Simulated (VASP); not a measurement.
Cu:

```
Cu
1.0
     0.00000    1.80750    1.80750
     1.80750    0.00000    1.80750
     1.80750    1.80750    0.00000
Cu
1
Direct
  0.00000 0.00000 0.00000
```

```yaml
Program: VASP 6.6.1
Task: relaxation of cell and atoms
Functional: r2SCAN
Potentials_or_basis: VASP PAW PBE potentials, release 64 (Cu)
Cutoff: 660 eV
k_mesh: 14 × 14 × 14
Occupations: methfessel-paxton, width 0.1 eV
Spin: no spin polarisation
```

At the start: pressure -4.3 GPa; volume 11.81 Å³/atom.

Q: Where does the relaxation end?

A: Over 3 steps the energy falls by 4.4 meV/atom and the volume is 11.49 Å³/atom (-2.7 %); space group Fm-3m (No. 225, to 0.1 Å) before and after.

The path:
```
step  energy change (eV)  largest force (eV/Å)  pressure (GPa)  volume (Å³)
   1              0.0000                0.0000           -4.28        11.81
   2             -0.0025                0.0000            2.95        11.28
   3             -0.0044                0.0000           -0.02        11.49
```

Final structure:
```cif
data_structure
_symmetry_space_group_name_H-M 'P 1'
_symmetry_Int_Tables_number 1
_cell_length_a 2.5327
_cell_length_b 2.5327
_cell_length_c 2.5327
_cell_angle_alpha 60.000
_cell_angle_beta 60.000
_cell_angle_gamma 60.000
_cell_volume 11.49
loop_
_atom_site_label
_atom_site_type_symbol
_atom_site_fract_x
_atom_site_fract_y
_atom_site_fract_z
_atom_site_occupancy
Cu1 Cu 0.00000 0.00000 0.00000 1
```

Caveat: the PAW data sets were made with another functional, which shifts forces and pressure a little.

The r2SCAN cell relaxation behind this took 3.6 min on one MPI rank of Intel Xeon 8259CL. Launch command: `mpirun -np 1 vasp_std > vasp.out`. The host was shared with other jobs.
